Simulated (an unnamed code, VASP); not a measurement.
# AlP: VASP beside the unnamed code

```xyz
4
Lattice="3.8811 0.0000 0.0000 0.0000 5.4887 0.0000 0.0000 0.0000 3.9032" Properties=species:S:1:pos:R:3 pbc="T T T"
Al    0.0000    0.0023    0.0000
Al    1.9406    2.7467    1.9516
P     0.0000    1.3698    1.9516
P     1.9406    4.1142    0.0000
```

Alike in both runs: task single point; functional PBE; k mesh 8 × 6 × 8; occupations gaussian, width 0.02 eV; no spin polarisation.

|  | VASP | unnamed code |
| --- | --- | --- |
| version | VASP 6.6.1 | unnamed code |
| potentials or method | VASP PAW PBE potentials, release 64 (Al, P), cutoff 500 eV | scalar-relativistic, plane waves, PAW |
| valence electrons in the cell | 16 | 16 |

VASP gave:

| Item | Value |
| --- | --- |
| gap on the k mesh at the Fermi level (eV) | 1.59 |
| least direct gap on the mesh (eV) | 1.59 |
| pressure (GPa) | 0.3 |
| traceless stress, the component that is largest in VASP (GPa) | -0.40 |

**Question.** Estimate the unnamed code's values.

**Answer.** gap on the k mesh at the Fermi level (eV): 1.59; least direct gap on the mesh (eV): 1.59; pressure (GPa): 0.4; traceless stress, the component that is largest in VASP (GPa): -0.40.

Cost of the runs:

|  | VASP | unnamed code |
| --- | --- | --- |
| wall time | not given | 8.3 s |
| run on | 1 core | 4 threads |
| processor | Intel Xeon 8259CL | Intel Xeon at 2.7 GHz |
| launch command | `mpirun -np 1 vasp_std > vasp.out` | `dft run input.yaml --threads 4 --pin off --max-ram 10240MiB --backend cpu --events-out ev --progress --plain --runs-dir out` |

Each time is that of a single run on a host shared with other jobs, which can slow it. A time includes anything else that the run computed. The unnamed code was a development build. These times show the scale of the cost.
